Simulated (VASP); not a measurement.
# PtSe2 in VASP: a series of runs, part 2 of 2

VASP 6.6.1. The steps go on from the part before.

## Step 3: Single point, PBE+D3(BJ)

INCAR

```
SYSTEM = PtSe2
ALGO = Normal
DIPOL = 0.5 0.5 0.415
EDIFF = 1E-6
ENCUT = 400
GGA = PE
GGA_COMPAT = .False.
IDIPOL = 3
ISIF = 2
ISMEAR = 0
IVDW = 12
LASPH = .True.
LCHARG = .False.
LDIPOL = .True.
LREAL = .False.
LWAVE = .False.
NBANDS = 31
NELM = 120
NELMDL = -8
PREC = Accurate
SIGMA = 0.05
```

KPOINTS

```
k-points
0
Gamma
  9 9 1
  0 0 0
```

POSCAR

```
PtSe2
1.0
    3.7062873557      0.0000000000      0.0000000000
   -1.8531436778      3.2097390037      0.0000000000
    0.0000000000      0.0000000000     22.7998504960
Pt Se
2 4
Direct
    0.0000000000      0.0000000000      0.2554824921
   -0.3333333333      0.3333333333      0.5739023541
    0.3333333333      0.6666666667      0.3135952689
    0.6666666667      0.3333333333      0.1973697152
    0.0000000000      1.0000000000      0.6320151309
    0.3333333333      0.6666666667      0.5157895772
```

Potentials or basis: VASP PAW PBE potentials, release 64 (Pt, Se).

Launch:

```bash
$ cat potpaw_PBE.64/Pt/POTCAR potpaw_PBE.64/Se/POTCAR > POTCAR
$ mpirun -np 1 vasp_std > vasp.out
```

OUTCAR:

```text
SYSTEM = PtSe2
   EDIFF = 1E-6
   ENCUT = 400
   GGA = PE
   ISIF = 2
   ISMEAR = 0
   IVDW = 12
   LASPH = .True.
   LREAL = .False.
   NELM = 120
   NELMDL = -8
   PREC = Accurate
 IVDW          = 12

 ion  position               nearest neighbor table
   1  0.000  0.000  0.255-   3 2.52   3 2.52   3 2.52   4 2.52   4 2.52   4 2.52
   2  0.667  0.333  0.574-   5 2.52   5 2.52   5 2.52   6 2.52   6 2.52   6 2.52
   3  0.333  0.667  0.314-   1 2.52   1 2.52   1 2.52
   4  0.667  0.333  0.197-   1 2.52   1 2.52   1 2.52
   5  0.000  0.000  0.632-   2 2.52   2 2.52   2 2.52
   6  0.333  0.667  0.516-   2 2.52   2 2.52   2 2.52

  LATTYP: Found a hexagonal cell.
 ALAT       =     3.7062873557
 C/A-ratio  =     6.1516683160

  Lattice vectors:

 A1 = (   3.7062873557,   0.0000000000,   0.0000000000)
 A2 = (  -1.8531436778,   3.2097390037,   0.0000000000)
 A3 = (   0.0000000000,   0.0000000000,  22.7998504960)

Analysis of symmetry for initial positions (statically):
=====================================================================
 Subroutine PRICEL returns:
 Original cell was already a primitive cell.

 Routine SETGRP: Setting up the symmetry group for a
 hexagonal supercell.

 Subroutine GETGRP returns: Found 12 space group operations
 (whereof  6 operations were pure point group operations)
 out of a pool of 24 trial point group operations.

The static configuration has the point symmetry C_3v.
 The point group associated with its full space group is D_3d.

Analysis of symmetry for dynamics (positions and initial velocities):
=====================================================================
 Subroutine PRICEL returns:
 Original cell was already a primitive cell.

 Routine SETGRP: Setting up the symmetry group for a
 hexagonal supercell.

 Subroutine GETGRP returns: Found 12 space group operations
 (whereof  6 operations were pure point group operations)
 out of a pool of 24 trial point group operations.

The dynamic configuration has the point symmetry C_3v.
 The point group associated with its full space group is D_3d.

 Subroutine INISYM returns: Found 12 space group operations
 (whereof  6 operations are pure point group operations),
 and found     1 'primitive' translations

----------------------------------------------------------------------------------------

                                     Primitive cell

  volume of cell :     271.2319

  direct lattice vectors                    reciprocal lattice vectors
     3.706287356  0.000000000  0.000000000     0.269811783  0.155775906  0.000000000
    -1.853143678  3.209739004  0.000000000     0.000000000  0.311551811  0.000000000
     0.000000000  0.000000000 22.799850496     0.000000000  0.000000000  0.043859937

  length of vectors
     3.706287356  3.706287356 22.799850496     0.311551811  0.311551811  0.043859937

  position of ions in fractional coordinates (direct lattice)
     0.000000000  0.000000000  0.255482492
     0.666666667  0.333333333  0.573902354
     0.333333333  0.666666667  0.313595269
     0.666666667  0.333333333  0.197369715
     0.000000000  0.000000000  0.632015131
     0.333333333  0.666666667  0.515789577

[... 47 lines left out ...]
  0.333333  0.222222  0.000000     12.000000
  0.333333  0.333333  0.000000      2.000000
   k-points           NKPTS =     12   k-points in BZ     NKDIM =     12   number of bands    NBANDS=     31
   number of dos      NEDOS =    301   number of ions     NIONS =      6
   total plane-waves  NPLWV =  86400
   dimension x,y,z NGX =    24 NGY =   24 NGZ =  150
   dimension x,y,z NGXF=    48 NGYF=   48 NGZF=  300
   ions per type =               2   4
   NGX,Y,Z   is equivalent  to a cutoff of  10.77, 10.77, 10.94 a.u.
   NGXF,Y,Z  is equivalent  to a cutoff of  21.53, 21.53, 21.87 a.u.
 SYSTEM =  PtSe2
   PREC   = accura    normal or accurate (medium, high low for compatibility)
   ISTART =      0    job   : 0-new  1-cont  2-samecut
   ICHARG =      2    charge: 1-file 2-atom 10-const
   ISPIN  =      1    spin polarized calculation?
   LNONCOLLINEAR =      F non collinear calculations
   LSORBIT =      F    spin-orbit coupling
   LASPH  =      T    aspherical Exc in radial PAW
   ENCUT  =  400.0 eV  29.40 Ry    5.42 a.u.   6.04  6.04 37.18*2*pi/ulx,y,z
   NELM   =    120;   NELMIN=  2; NELMDL= -8     # of ELM steps
   EDIFF  = 0.1E-05   stopping-criterion for ELM
   LREAL  =      F    real-space projection
   EDIFFG = 0.1E-04   stopping-criterion for IOM
   NSW    =      0    number of steps for IOM
   IBRION =     -1    ionic relax: 0-MD 1-quasi-New 2-CG
   NFREE  =      0    steps in history (QN), initial steepest desc. (CG)
   ISIF   =      2    stress and relaxation
   ISYM   =      2    0-nonsym 1-usesym 2-fastsym
   POTIM  = 0.5000    time-step for ionic-motion
   TEBEG  =    0.0;   TEEND  =   0.0 temperature during run
   PSTRESS=    0.0 pullay stress
   NELECT =      44.0000    total number of electrons
   NUPDOWN=      -1.0000    fix difference up-down
   EMIN   =  10.00;   EMAX   =-10.00  energy-range for DOS
   EFERMI =   0.00;   METHOD = LEGACY
   ISMEAR =     0;   SIGMA  =   0.05  broadening in eV -4-tet -1-fermi 0-gaus
   EFERMI_NEDOS =   21; number of points for ismear=-14 and -15
   IALGO  =     38    algorithm
   IMIX   =      4    mixing-type and parameters
     AMIX     =   0.40;   BMIX     =  1.00
     AMIX_MAG =   1.60;   BMIX_MAG =  1.00
  volume/ion in A,a.u.               =      45.21       305.06
  Fermi-wavevector in a.u.,A,eV,Ry     =   0.892851  1.687243 10.846322  0.797182
  Thomas-Fermi vector in A             =   2.014853
   LORBIT       =      0    0 simple, 1 ext, 2 COOP (PROOUT), +10 PAW based schemes
   GGA     = PE    functional components
   LHFCALC =     F    Hartree Fock is set to
   AEXX    =    0.0000 exact exchange contribution
   IVDW    =    12    specifies the selected vdW correction
   LEPSILON=     F    determine dielectric tensor
   LRPA    =     F    only Hartree local field effects (RPA)
 non-spin polarized calculation
 Gauss-broadening in eV      SIGMA  =   0.05
  energy-cutoff  :      400.00
  volume of cell :      271.23
 maximum number of plane-waves:      4986
   NGX = 13   NGY = 13   NGZ = 75

 dipolmoment           0.000000      0.000000      0.000002 electrons x Angstroem

 number of electron      43.9999994 magnetization

 dipolmoment           0.000000      0.000000     -0.000003 electrons x Angstroem

 Free energy of the ion-electron system (eV)
  ---------------------------------------------------
  ext. energy  EPLUGINS =         0.00000000
  ---------------------------------------------------
  free energy    TOTEN  =       -28.57675912 eV

  energy without entropy =      -28.57675912  energy(sigma->0) =      -28.57675912

 E-fermi :  -0.3970     XC(G=0):  -5.6246

 val. band max:       -0.6713773422   @ k =   0.0000   0.0000   0.0000
 cond. band min:       0.6086654344   @ k =   0.2222   0.0000   0.0000
 fundamental gap:      1.2800427766
 Fermi energy:        -0.3969999969

 k-point     1 :       0.0000    0.0000    0.0000
  band No.  band energies     occupation
      1     -14.7248      2.00000
      2     -14.7193      2.00000
      3     -12.9646      2.00000
      4     -12.9516      2.00000
      5      -5.8636      2.00000
      6      -5.7985      2.00000
[... 397 lines left out ...]
     30       7.2989      0.00000
     31       7.2989      0.00000

------------------------ aborting loop because EDIFF is reached ----------------------------------------

 vacuum level on the upper side and lower side of the slab       (xc-potential included)        -0.170        -0.169

 Edisp (eV)   -1.92217

 E8    (eV) :    -0.8568

  FORCE on cell =-STRESS in cart. coord.  units (eV):
  Direction    XX          YY          ZZ          XY          YZ          ZX
  --------------------------------------------------------------------------------------
  -------------------------------------------------------------------------------------
  Total      -0.14464    -0.14464    -0.56375    -0.00000     0.00000     0.00000
  in kB      -0.85438    -0.85438    -3.33011    -0.00000     0.00000     0.00000
  external pressure =       -1.68 kB  Pullay stress =        0.00 kB

 VOLUME and BASIS-vectors are now :
 -----------------------------------------------------------------------------
  energy-cutoff  :      400.00
  volume of cell :      271.23
      direct lattice vectors                 reciprocal lattice vectors
     3.706287356  0.000000000  0.000000000     0.269811783  0.155775906  0.000000000
    -1.853143678  3.209739004  0.000000000     0.000000000  0.311551811  0.000000000
     0.000000000  0.000000000 22.799850496     0.000000000  0.000000000  0.043859937

 POSITION                                       TOTAL-FORCE (eV/Angst)
 -----------------------------------------------------------------------------------
      0.00000      0.00000      5.82496        -0.000000      0.000000      0.024699
      1.85314      1.06991     13.08489         0.000000     -0.000000     -0.024699
     -0.00000      2.13983      7.14993        -0.000000      0.000000      0.056141
      1.85314      1.06991      4.50000         0.000000      0.000000      0.004424
      0.00000      0.00000     14.40985         0.000000      0.000000     -0.004424
     -0.00000      2.13983     11.75993         0.000000     -0.000000     -0.056141
 -----------------------------------------------------------------------------------
    total drift:                                0.000000      0.000000     -0.000075

  FREE ENERGIE OF THE ION-ELECTRON SYSTEM (eV)
  ---------------------------------------------------
  free  energy   TOTEN  =       -30.4989317480 eV

  energy  without entropy=      -30.4989317480  energy(sigma->0) =      -30.49893175

 vacuum level on the upper side and lower side of the slab         4.860         4.862
```

Wall time 1.8 min (1 thread of Intel Xeon 8481C, shared host); peak memory 0.3 GiB.

Results:

- Free energy: -30.4989 eV
- Largest force: 0.056 eV/Å
- Band gap on the k mesh: 1.28 eV (least direct gap 1.43 eV)
- Dispersion energy per atom: -0.320 eV

Forces in eV/Å, atoms in the order of the input:
```
Pt   0.000  0.000  0.025
Pt   0.000  0.000 -0.025
Se   0.000  0.000  0.056
Se   0.000  0.000  0.004
Se   0.000  0.000 -0.004
Se   0.000  0.000 -0.056
```

Caveat: spin-orbit coupling is left out, which moves the levels of the heavy elements.

## Step 4: Single point, PBE+D3(BJ) (layers slid over each other)

INCAR

```
SYSTEM = PtSe2
ALGO = Normal
DIPOL = 0.5 0.5 0.402
EDIFF = 1E-6
ENCUT = 400
GGA = PE
GGA_COMPAT = .FALSE.
IDIPOL = 3
ISIF = 2
ISMEAR = 0
IVDW = 12
LASPH = .TRUE.
LCHARG = .TRUE.
LDIPOL = .TRUE.
LELF = .TRUE.
LREAL = .FALSE.
LVACPOTAV = .TRUE.
LVHAR = .TRUE.
LWAVE = .FALSE.
NBANDS = 31
NELM = 120
NELMDL = -8
PREC = Accurate
SIGMA = 0.05
```

KPOINTS

```
k-points
0
G
  9 9 1
  0 0 0
```

POSCAR

```
PtSe2
1.0
    3.7062873557      0.0000000000      0.0000000000
   -1.8531436778      3.2097390037      0.0000000000
    0.0000000000      0.0000000000     22.7998504960
Pt Se
2 4
Direct
    0.0000000000      0.0000000000      0.2554824921
    0.3333333333     -0.3333333333      0.5475863920
    0.3333333333      0.6666666667      0.3135952689
    0.6666666667      0.3333333333      0.1973697152
    0.6666666667      0.3333333333      0.6056991689
    1.0000000000      0.0000000000      0.4894736152
```

Launch:

```bash
$ cat potpaw_PBE.64/Pt/POTCAR potpaw_PBE.64/Se/POTCAR > POTCAR
$ mpirun -np 1 vasp_std > vasp.out
```

It took 3 min on 1 thread of Intel Xeon 8481C, shared host; peak memory 0.3 GiB.

Results (log left out):

| Property | Result |
| --- | --- |
| Free energy | -30.5664 eV |
| Largest force | 0.083 eV/Å |
| Band gap on the k mesh | 1.21 eV (least direct gap 1.36 eV) |
| Dispersion energy per atom | -0.331 eV |

Forces in eV/Å, atoms in the order of the input:
```
Pt   0.000  0.000  0.046
Pt   0.000  0.000 -0.046
Se   0.000  0.000  0.083
Se   0.000  0.000  0.004
Se   0.000  0.000 -0.004
Se   0.000  0.000 -0.083
```

Levels at points of the mesh, in eV from the valence-band top:
```
           k point  band 20  band 21  band 22  band 23  band 24  band 25
(0.00, 0.00, 0.00)    -0.06    -0.04    -0.04     2.90     2.90     2.92
```

Caveat: the cell differs from its parent crystal (layers slid over each other); spin-orbit coupling is left out, which moves the levels of the heavy elements.

## Step 5: Single point, PBE+D3(BJ) (layers slid over each other)

INCAR

```
SYSTEM = PtSe2
PREC = Accurate ; ENCUT = 400
EDIFF = 1E-6 ; ISMEAR = 0
SIGMA = 0.05 ; LREAL = .False.
LASPH = .True. ; NELM = 120
ALGO = Normal ; ISIF = 2
LWAVE = .False. ; LCHARG = .False.
LDIPOL = .True. ; IDIPOL = 3
DIPOL = 0.5 0.5 0.375 ; GGA = PE
IVDW = 12 ; NBANDS = 31
GGA_COMPAT = .False. ; NELMDL = -8
```

KPOINTS

```
Automatic mesh
0
Gamma
  9 9 1
  0 0 0
```

POSCAR

```
PtSe2
1.0
    3.7062873557      0.0000000000      0.0000000000
   -1.8531436778      3.2097390037      0.0000000000
    0.0000000000      0.0000000000     22.7998504960
Pt Se
2 4
Direct
    0.0000000000      0.0000000000      0.2554824921
    0.3333333333     -0.3333333333      0.4949544680
    0.3333333333      0.6666666667      0.3135952689
    0.6666666667      0.3333333333      0.1973697152
    0.6666666667      0.3333333333      0.5530672448
    1.0000000000      0.0000000000      0.4368416911
```

Launch:

```bash
$ cat potpaw_PBE.64/Pt/POTCAR potpaw_PBE.64/Se/POTCAR > POTCAR
$ mpirun -np 1 vasp_std > vasp.out
```

It took 1.7 min on 1 thread of Intel Xeon 8481C, shared host; peak memory 0.3 GiB.

It converged, with:

```yaml
Free_energy: -30.6933 eV
Largest_force: 0.103 eV/Å
Band_gap_on_the_k_mesh: 0.60 eV (least direct gap 1.14 eV)
Dispersion_energy_per_atom: -0.368 eV
```

Forces in eV/Å, atoms in the order of the input:
```
Pt   0.000  0.000  0.049
Pt   0.000  0.000 -0.049
Se   0.000  0.000 -0.103
Se   0.000  0.000 -0.030
Se   0.000  0.000  0.030
Se   0.000  0.000  0.103
```

Levels at points of the mesh, in eV from the valence-band top:
| k point | band 19 | band 20 | band 21 | band 22 | band 23 | band 24 | band 25 | band 26 |
| --- | --- | --- | --- | --- | --- | --- | --- | --- |
| (0.00, 0.00, 0.00) | -0.70 | -0.52 | -0.52 | -0.35 | 2.27 | 2.27 | 2.43 | 2.43 |

Caveat: the cell differs from its parent crystal (layers slid over each other); spin-orbit coupling is left out, which moves the levels of the heavy elements.

## Step 6: Summary

| cell | gap on the mesh (eV) | largest force (eV/Å) |
| --- | --- | --- |
| as given, atomic positions A | none | 0.73 |
| as given, atomic positions B | 1.28 | 0.06 |
| as given, atomic positions C | 1.21 | 0.08 |
| as given, atomic positions D | 0.60 | 0.10 |

Alike in all rows: task single point; level PBE+D3(BJ); potentials or basis VASP PAW PBE potentials, release 64 (Pt, Se); no spin polarisation; k mesh 9 × 9 × 1; cutoff (eV) 400; smearing gaussian 0.05 eV.

Caveats: spin-orbit coupling is left out, which moves the levels of the heavy elements.

Total energies depend on the potentials used, so only differences within one code and one set of settings carry meaning.

The gap in the log of VASP goes by the Fermi energy; the results here count the filled bands.